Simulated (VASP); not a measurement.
A run of VASP 6.6.1:

INCAR

```
SYSTEM = Al2O3
ALGO = Normal
EDIFF = 1E-6
ENCUT = 600
GGA = PS
GGA_COMPAT = .False.
ISIF = 2
ISMEAR = 0
IVDW = 12
LASPH = .True.
LCHARG = .False.
LREAL = .False.
LWAVE = .False.
NBANDS = 20
NELM = 120
PREC = Accurate
SIGMA = 0.05
```

The input KPOINTS:

```
k-points
0
Gamma
  7 7 7
  0 0 0
```

POSCAR

```
Al2O3
1.0
    1.5108486200      0.8722887467      5.7667140000
   -1.5108486200      0.8722887467      5.7667140000
    0.0000000000     -1.7445785000      5.7667140000
Al O
2 3
Direct
    0.8070610000      0.8070610000      0.8070610000
    0.3067400000      0.3067400000      0.3067400000
    0.9718270000      0.9718270000      0.9718270000
    0.4178760000      0.4178760000      0.4178760000
    0.1934950000      0.1934950000      0.1934950000
```

Potentials or basis: VASP PAW PBE potentials, release 64 (Al, O).

The run is started by

```sh
$ cat potpaw_PBE.64/Al/POTCAR potpaw_PBE.64/O/POTCAR > POTCAR
$ mpirun -np 1 vasp_std > vasp.out
```

Hardware: 1 thread of AMD EPYC 7R43 64-Core Processor (Zen 3) (shared host).

Problem. How long does it take, and how much memory?

Solution. It took 2.8 min on 1 thread of AMD EPYC 7R43 64-Core Processor (Zen 3), on a shared host, peak memory 0.27 GiB. Counts: scf iterations 13, k points 44.
